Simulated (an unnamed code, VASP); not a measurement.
## GeCl5 in VASP and in the unnamed code

```
Ge Cl
1.0
     3.72987    0.00000    0.00000
    -1.86494    3.23017    0.00000
     0.00000    0.00000   13.83823
Ge Cl
1 5
Cartesian
  0.0000 0.0000 0.0000
  1.8649 1.0767 1.6568
  0.0000 0.0000 5.0929
  1.8649 1.0767 6.9191
  0.0000 0.0000 8.7454
  1.8649 1.0767 12.1814
```

Change from the starting cell: species swapped into the Li5Mg type (P-6m2, No. 187).

Alike in both runs: functional PBE; k mesh 6 × 6 × 1; occupations gaussian, width 0.1 eV; no spin polarisation.

The unnamed code relaxed the structure, and its values are those at the end. VASP's run is a single point on that final structure, the one shown.

|  | VASP | unnamed code |
| --- | --- | --- |
| version | VASP 6.6.1 | unnamed code |
| potentials or method | VASP PAW PBE potentials, release 64 (Ge_d, Cl) | scalar-relativistic, plane waves, PAW |
| plane-wave cutoff (eV) | 520 | 420 |
| valence electrons in the cell | 49 | 49 |

```tsv
	VASP	unnamed code	unnamed code less VASP
gap on the k mesh at the Fermi level (eV)	none	none	-
pressure (GPa)	0.0	0.0	+0.07
rms of the force components (eV/Å)	0.007	0.008	+0.0009
```

A gap of «none» marks a metal or a gap that the smearing closes.

The k mesh is coarse, so the values compare programs but aren't converged.

Cost of the runs:

- unnamed code: 116 s of wall time on 1 thread of an Intel Xeon at 2.5 GHz (Skylake/Cascade Lake), started by `dft run input.yaml --threads 1 --pin off --max-ram 2560MiB --backend cpu --events-out ev --progress --plain --runs-dir out`.

Each time is that of a single run on a host shared with other jobs, which can slow it. The unnamed code's time covers its whole relaxation, of 11 steps. The unnamed code was a development build. These times show the scale of the cost.
